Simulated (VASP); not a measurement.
# C (Fd-3m) in VASP: a series of runs

Runs on C. Level: LDA. Tasks: relaxation of cell and atoms, single point.

All numbers are computed with VASP 6.6.1; they aren't measurements. Logs are shortened: lines on timing, memory, paths and dates and some standing lists are left out, and cuts for length are marked.

### Step 1. The cell of the first run

Symmetry: Fd-3m, No. 227, cubic system. The conventional cell has a = 3.532 Å, b = 3.532 Å, c = 3.532 Å, α = 90.00°, β = 90.00°, γ = 90.00°. Within 2.0 Å of C (site symmetry -43m) lie 4 C at 1.53 Å.

### Step 2. Relaxation of cell and atoms, LDA

INCAR

```
SYSTEM = C
  PREC = Accurate
  ENCUT = 600
  EDIFF = 1E-7
  ISMEAR = 0
  SIGMA = 0.02
  LREAL = .FALSE.
  LASPH = .TRUE.
  NELM = 120
  ALGO = Normal
  ISIF = 3
  LWAVE = .FALSE.
  LCHARG = .FALSE.
  GGA = CA
  IBRION = 2
  NSW = 100
  EDIFFG = -0.005
  GGA_COMPAT = .FALSE.
  NELMIN = 4
```

KPOINTS

```
Automatic mesh
0
G
  12 12 12
  0 0 0
```

POSCAR

```
C
1.0
    0.0000000000      1.7660495912      1.7660495912
    1.7660495912      0.0000000000      1.7660495912
    1.7660495912      1.7660495912      0.0000000000
C
2
Direct
    0.5000000000      0.5000000000      0.5000000000
    0.7500000000      0.7500000000      0.7500000000
```

Potentials or basis: VASP PAW LDA potentials, release 64 (C).

The run is started by

```console
cat potpaw_LDA.64/C/POTCAR > POTCAR
mpirun -np 1 vasp_std > vasp.out
```

OUTCAR:

```text
SYSTEM = C
   PREC = Accurate
   ENCUT = 600
   EDIFF = 1E-7
   ISMEAR = 0
   LREAL = .FALSE.
   LASPH = .TRUE.
   NELM = 120
   ISIF = 3
   GGA = CA
   IBRION = 2
   NSW = 100
   EDIFFG = -0.005
   NELMIN = 4

 ion  position               nearest neighbor table
   1  0.500  0.500  0.500-   2 1.53   2 1.53   2 1.53   2 1.53
   2  0.750  0.750  0.750-   1 1.53   1 1.53   1 1.53   1 1.53

  LATTYP: Found a face centered cubic cell.
 ALAT       =     3.5320991824

  Lattice vectors:

 A1 = (   0.0000000000,   1.7660495912,   1.7660495912)
 A2 = (   1.7660495912,   0.0000000000,   1.7660495912)
 A3 = (   1.7660495912,   1.7660495912,   0.0000000000)

Analysis of symmetry for initial positions (statically):
=====================================================================
 Subroutine PRICEL returns:
 Original cell was already a primitive cell.

 Routine SETGRP: Setting up the symmetry group for a
 face centered cubic supercell.

 Subroutine GETGRP returns: Found 48 space group operations
 (whereof 24 operations were pure point group operations)
 out of a pool of 48 trial point group operations.

The static configuration has the point symmetry T_d .
 The point group associated with its full space group is O_h .

Analysis of symmetry for dynamics (positions and initial velocities):
=====================================================================
 Subroutine PRICEL returns:
 Original cell was already a primitive cell.

 Routine SETGRP: Setting up the symmetry group for a
 face centered cubic supercell.

 Subroutine GETGRP returns: Found 48 space group operations
 (whereof 24 operations were pure point group operations)
 out of a pool of 48 trial point group operations.

The dynamic configuration has the point symmetry T_d .
 The point group associated with its full space group is O_h .

 Subroutine INISYM returns: Found 48 space group operations
 (whereof 24 operations are pure point group operations),
 and found     1 'primitive' translations

----------------------------------------------------------------------------------------

                                     Primitive cell

  volume of cell :      11.0164

  direct lattice vectors                    reciprocal lattice vectors
     0.000000000  1.766049591  1.766049591    -0.283117758  0.283117758  0.283117758
     1.766049591  0.000000000  1.766049591     0.283117758 -0.283117758  0.283117758
     1.766049591  1.766049591  0.000000000     0.283117758  0.283117758 -0.283117758

  length of vectors
     2.497571284  2.497571284  2.497571284     0.490374341  0.490374341  0.490374341

  position of ions in fractional coordinates (direct lattice)
     0.500000000  0.500000000  0.500000000
     0.750000000  0.750000000  0.750000000

  ion indices of the primitive-cell ions
   primitive index   ion index
                 1           1
                 2           2

----------------------------------------------------------------------------------------

 KPOINTS: Automatic mesh

Automatic generation of k-mesh.
 Grid dimensions read from file:
 generate k-points for:   12   12   12

 Generating k-lattice:

  Cartesian coordinates                     Fractional coordinates (reciprocal lattice)
    -0.023593146  0.023593146  0.023593146     0.083333333  0.000000000  0.000000000
     0.023593146 -0.023593146  0.023593146     0.000000000  0.083333333  0.000000000
     0.023593146  0.023593146 -0.023593146     0.000000000  0.000000000  0.083333333

  Length of vectors
     0.040864528  0.040864528  0.040864528

  Shift w.r.t. Gamma in fractional coordinates (k-lattice)
     0.000000000  0.000000000  0.000000000

 Subroutine IBZKPT returns following result:
 ===========================================

 Found     72 irreducible k-points:

 Following reciprocal coordinates:
            Coordinates               Weight
  0.000000  0.000000  0.000000      1.000000
  0.083333  0.000000  0.000000      8.000000
  0.166667  0.000000  0.000000      8.000000
  0.250000  0.000000  0.000000      8.000000
  0.333333  0.000000  0.000000      8.000000
  0.416667  0.000000  0.000000      8.000000
[... 16 lines left out ...]
  0.500000  0.166667  0.000000     24.000000
 -0.416667  0.166667  0.000000     24.000000
 [... further k-points ...]
   k-points           NKPTS =     72   k-points in BZ     NKDIM =     72   number of bands    NBANDS=      8
   number of dos      NEDOS =    301   number of ions     NIONS =      2
   total plane-waves  NPLWV =   8000
   dimension x,y,z NGX =    20 NGY =   20 NGZ =   20
   dimension x,y,z NGXF=    40 NGYF=   40 NGZF=   40
   ions per type =               2
   NGX,Y,Z   is equivalent  to a cutoff of  13.31, 13.31, 13.31 a.u.
   NGXF,Y,Z  is equivalent  to a cutoff of  26.63, 26.63, 26.63 a.u.
 SYSTEM =  C
   PREC   = accura    normal or accurate (medium, high low for compatibility)
   ISTART =      0    job   : 0-new  1-cont  2-samecut
   ICHARG =      2    charge: 1-file 2-atom 10-const
   ISPIN  =      1    spin polarized calculation?
   LNONCOLLINEAR =      F non collinear calculations
   LSORBIT =      F    spin-orbit coupling
   LASPH  =      T    aspherical Exc in radial PAW
   ENCUT  =  600.0 eV  44.10 Ry    6.64 a.u.   4.99  4.99  4.99*2*pi/ulx,y,z
   NELM   =    120;   NELMIN=  4; NELMDL= -5     # of ELM steps
   EDIFF  = 0.1E-06   stopping-criterion for ELM
   LREAL  =      F    real-space projection
   EDIFFG = -.5E-02   stopping-criterion for IOM
   NSW    =    100    number of steps for IOM
   IBRION =      2    ionic relax: 0-MD 1-quasi-New 2-CG
   NFREE  =      1    steps in history (QN), initial steepest desc. (CG)
   ISIF   =      3    stress and relaxation
   ISYM   =      2    0-nonsym 1-usesym 2-fastsym
   POTIM  = 0.5000    time-step for ionic-motion
   TEBEG  =    0.0;   TEEND  =   0.0 temperature during run
   PSTRESS=    0.0 pullay stress
   NELECT =       8.0000    total number of electrons
   NUPDOWN=      -1.0000    fix difference up-down
   EMIN   =  10.00;   EMAX   =-10.00  energy-range for DOS
   EFERMI =   0.00;   METHOD = LEGACY
   ISMEAR =     0;   SIGMA  =   0.02  broadening in eV -4-tet -1-fermi 0-gaus
   EFERMI_NEDOS =   21; number of points for ismear=-14 and -15
   IALGO  =     38    algorithm
   IMIX   =      4    mixing-type and parameters
     AMIX     =   0.40;   BMIX     =  1.00
     AMIX_MAG =   1.60;   BMIX_MAG =  1.00
  volume/ion in A,a.u.               =       5.51        37.17
  Fermi-wavevector in a.u.,A,eV,Ry     =   1.471494  2.780721 29.460636  2.165296
  Thomas-Fermi vector in A             =   2.586623
   LORBIT       =      0    0 simple, 1 ext, 2 COOP (PROOUT), +10 PAW based schemes
   GGA     = CA    functional components
   LHFCALC =     F    Hartree Fock is set to
   AEXX    =    0.0000 exact exchange contribution
   IVDW    =     0    specifies the selected vdW correction
   LEPSILON=     F    determine dielectric tensor
   LRPA    =     F    only Hartree local field effects (RPA)
 conjugate gradient relaxation of ions
 non-spin polarized calculation
 Gauss-broadening in eV      SIGMA  =   0.02
  energy-cutoff  :      600.00
  volume of cell :       11.02
 maximum number of plane-waves:       380
   NGX =  9   NGY =  9   NGZ =  9

--------------------------------------- Ionic step        1  -------------------------------------------

 number of electron       7.9999998 magnetization

 Free energy of the ion-electron system (eV)
  ---------------------------------------------------
  ext. energy  EPLUGINS =         0.00000000
  ---------------------------------------------------
  free energy    TOTEN  =       -20.25208819 eV

  energy without entropy =      -20.25208819  energy(sigma->0) =      -20.25208819

------------------------ aborting loop because EDIFF is reached ----------------------------------------

  FORCE on cell =-STRESS in cart. coord.  units (eV):
  Direction    XX          YY          ZZ          XY          YZ          ZX
  --------------------------------------------------------------------------------------
  -------------------------------------------------------------------------------------
  Total        0.0474447      0.0474447      0.0474447     -0.0000000     -0.0000000      0.0000000
  in kB        6.9001606      6.9001606      6.9001606     -0.0000000     -0.0000000      0.0000000
  external PRESSURE =       6.9001606 kB  Pullay stress =       0.0000000 kB

 VOLUME and BASIS-vectors are now :
 -----------------------------------------------------------------------------
  energy-cutoff  :      600.00
  volume of cell :       11.02
      direct lattice vectors                 reciprocal lattice vectors
     0.000000000  1.766049591  1.766049591    -0.283117758  0.283117758  0.283117758
     1.766049591  0.000000000  1.766049591     0.283117758 -0.283117758  0.283117758
     1.766049591  1.766049591  0.000000000     0.283117758  0.283117758 -0.283117758
[... 37 lines left out ...]
 POSITION                                       TOTAL-FORCE (eV/Angst)
 -----------------------------------------------------------------------------------
      1.76807      1.76807      1.76807         0.000000      0.000000     -0.000000
      2.65211      2.65211      2.65211        -0.000000     -0.000000      0.000000
 -----------------------------------------------------------------------------------
    total drift:                                0.000000     -0.000000      0.000000

  FREE ENERGIE OF THE ION-ELECTRON SYSTEM (eV)
  ---------------------------------------------------
  free  energy   TOTEN  =       -20.2520626018 eV

  energy  without entropy=      -20.2520626018  energy(sigma->0) =      -20.25206260

--------------------------------------- Ionic step        3  -------------------------------------------

 number of electron       7.9999998 magnetization

 Free energy of the ion-electron system (eV)
  ---------------------------------------------------
  ext. energy  EPLUGINS =         0.00000000
  ---------------------------------------------------
  free energy    TOTEN  =       -20.25212337 eV

  energy without entropy =      -20.25212337  energy(sigma->0) =      -20.25212337

 E-fermi :  10.2343     XC(G=0): -13.6345

 val. band max:       10.1328221301   @ k =   0.0000   0.0000   0.0000
 cond. band min:      14.3257601684   @ k =   0.3333   0.3333   0.0000
 fundamental gap:      4.1929380383
 Fermi energy:        10.2342508345

 k-point     1 :       0.0000    0.0000    0.0000
  band No.  band energies     occupation
      1     -11.5589      2.00000
      2      10.1328      2.00000
      3      10.1328      2.00000
      4      10.1328      2.00000
      5      15.7540      0.00000
      6      15.7540      0.00000
      7      15.7540      0.00000
      8      24.3289      0.00000

 k-point     2 :       0.0833    0.0000    0.0000
  band No.  band energies     occupation
      1     -11.3632      2.00000
      2       8.8931      2.00000
      3       9.8010      2.00000
      4       9.8010      2.00000
      5      16.1877      0.00000
      6      16.1877      0.00000
      7      16.5049      0.00000
      8      24.4384      0.00000
[... 221 lines left out ...]
 k-point    23 :       0.5000    0.1667    0.0000
  band No.  band energies     occupation
      1      -5.6472      2.00000
      2      -2.0730      2.00000
      3       5.0881      2.00000
      4       6.0685      2.00000
      5      17.2763      0.00000
      6      20.9575      0.00000
      7      21.7725      0.00000
      8      24.5272      0.00000

 k-point    24 :      -0.4167    0.1667    0.0000
  band No.  band energies     occupation
      1      -5.1746      2.00000
      2      -2.6335      2.00000
      3       4.5852      2.00000
      4       6.4586      2.00000
      5      17.7220      0.00000
      6      20.4589      0.00000
      7      21.7555      0.00000
      8      25.7089      0.00000

 [... further k-points ...]

------------------------ aborting loop because EDIFF is reached ----------------------------------------

  FORCE on cell =-STRESS in cart. coord.  units (eV):
  Direction    XX          YY          ZZ          XY          YZ          ZX
  --------------------------------------------------------------------------------------
  -------------------------------------------------------------------------------------
  Total        0.0001198      0.0001198      0.0001198     -0.0000000      0.0000000      0.0000000
  in kB        0.0173969      0.0173969      0.0173969     -0.0000000      0.0000000      0.0000000
  external PRESSURE =       0.0173969 kB  Pullay stress =       0.0000000 kB

 VOLUME and BASIS-vectors are now :
 -----------------------------------------------------------------------------
  energy-cutoff  :      600.00
  volume of cell :       11.03
      direct lattice vectors                 reciprocal lattice vectors
    -0.000000000  1.766922742  1.766922742    -0.282977851  0.282977851  0.282977851
     1.766922742 -0.000000000  1.766922742     0.282977851 -0.282977851  0.282977851
     1.766922742  1.766922742  0.000000000     0.282977851  0.282977851 -0.282977851

 POSITION                                       TOTAL-FORCE (eV/Angst)
 -----------------------------------------------------------------------------------
      1.76692      1.76692      1.76692         0.000000      0.000000      0.000000
      2.65038      2.65038      2.65038        -0.000000     -0.000000     -0.000000
 -----------------------------------------------------------------------------------
    total drift:                                0.000000     -0.000000      0.000000

  FREE ENERGIE OF THE ION-ELECTRON SYSTEM (eV)
  ---------------------------------------------------
  free  energy   TOTEN  =       -20.2521233727 eV

  energy  without entropy=      -20.2521233727  energy(sigma->0) =      -20.25212337

 reached required accuracy - stopping structural energy minimisation
```

Run time: 12 s. Hardware: 1 thread of Intel Xeon 8481C, shared host; peak memory 0.11 GiB.

Results:

```yaml
Free_energy: -20.2521 eV
Relaxed_volume: 5.52 Å³/atom
Relaxed_cell: a = 2.499 Å, b = 2.499 Å, c = 2.499 Å, α = 60.00°, β = 60.00°, γ = 60.00°
Space_group_after_relaxing_to_0.1_Å: Fd-3m (No. 227)
Energy_gained_by_relaxing: 0.0 meV/atom
Ionic_steps: 3
Pressure_after_relaxing: 0.0 GPa
Band_gap_on_the_k_mesh: 4.19 eV (least direct gap 5.62 eV)
```

Final structure:
```xyz
2
Lattice="0.0000 1.7669 1.7669 1.7669 0.0000 1.7669 1.7669 1.7669 0.0000" Properties=species:S:1:pos:R:3 pbc="T T T"
C     1.7669    1.7669    1.7669
C     2.6504    2.6504    2.6504
```

Levels at points of the mesh, in eV from the valence-band top:
```tsv
k point	band 2	band 3	band 4	band 5	band 6	band 7
(0.00, 0.00, 0.00)	0.00	0.00	0.00	5.62	5.62	5.62
(0.50, 0.00, 0.00)	-13.67	-2.86	-2.86	8.50	8.50	9.40
(0.50, 0.50, 0.00)	-12.81	-6.46	-6.46	4.77	4.77	17.05
```

(Part 1 of 2 ends here.)
